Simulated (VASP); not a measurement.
Here is a VASP 6.6.1 calculation.

Contents of INCAR:

```
PREC = Accurate ; ENCUT = 600
EDIFF = 1E-6 ; ISMEAR = -1
SIGMA = 0.1 ; LREAL = False
LASPH = True ; NELM = 200
ALGO = Normal ; ISIF = 2
LWAVE = False ; LCHARG = False
MAGMOM = 2.828 2.828 0 1.768 1.768 0 ; LORBIT = 11
LSORBIT = True ; GGA_COMPAT = False
LORBMOM = True ; LMAXMIX = 4
NBANDS = 34
```

File KPOINTS:

```
regular mesh
0
Gamma
  5 5 5
```

POSCAR

```
MnCo
1.0
    2.8536000000      0.0000000000      0.0000000000
    0.0000000000      2.8536000000      0.0000000000
    0.0000000000      0.0000000000      2.8536000000
Mn Co
1 1
Direct
    0.0000000000      0.0000000000      0.0000000000
    0.5000000000      0.5000000000      0.5000000000
```

Potentials or basis: VASP PAW LDA potentials, release 64 (Mn_pv, Co).

Launch:

```console
$ cat potpaw_LDA.64/Mn_pv/POTCAR potpaw_LDA.64/Co/POTCAR > POTCAR
$ mpirun -np 1 vasp_ncl > vasp.out
```

Task: Estimate the net moment.

Result: 3.92 μB per cell.

Task: What does it give for the pressure?

Result: -18.2 GPa.

Moments on the atoms (μB; x, y, z):
```
Mn  1.89 1.89 0.00
Co  0.84 0.84 0.00
```

Caveat: the k points lie up to 0.44 Å⁻¹ apart.

Cost: the LDA single point with spin-orbit coupling behind this (2 atoms in its input) took 38 s of wall time on one MPI rank of Intel Xeon 8481C. The host was shared with other jobs.
